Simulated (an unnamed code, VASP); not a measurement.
**W: VASP beside the unnamed code**

```
CELL_PARAMETERS angstrom
2.82822 0.00000 0.00000
-1.41411 2.44931 0.00000
0.00000 0.00000 5.08427
ATOMIC_POSITIONS crystal
W 0.33333 0.66667 0.25000
W 0.66667 0.33333 0.75000
```

Alike in both runs: task single point; functional r2SCAN; k mesh 15 × 15 × 7; occupations fermi-dirac, width 0.1 eV; no spin polarisation.

```csv
,VASP,unnamed code
version,VASP 6.6.1,unnamed code
potentials or method,"VASP PAW PBE potentials, release 64 (W_sv)","plane waves (500 eV) with PAW, scalar-relativistic"
plane-wave cutoff (eV),520,500
valence electrons in the cell,28,28
```

```tsv
	VASP	unnamed code	unnamed code less VASP
pressure (GPa)	-18.6	-19.4	-0.74
traceless stress, the component that is largest in VASP (GPa)	2.79	2.80	+0.004
```

VASP's potentials were made for PBE, not for r2SCAN. With one functional, cell and mesh, what is left measures potentials, basis and numerics.

Spin-orbit coupling is off throughout.

How long it took:

|  | VASP | unnamed code |
| --- | --- | --- |
| wall time | not given | 12 s |
| run on | 1 core | 1 thread |
| processor | Intel Xeon Platinum 8488C (Sapphire Rapids) | Intel Xeon Platinum 8259CL (Skylake/Cascade Lake) |
| launch command | `mpirun -np 1 vasp_std > vasp.out` | `dft run input.yaml --threads 1 --pin off --max-ram 3584MiB --backend cpu --events-out ev --progress --plain --runs-dir out` |

Each run was timed once on a host shared with other jobs, which can slow it. A time includes anything else that the run computed. The unnamed code was a development build. These times show the scale of the cost.
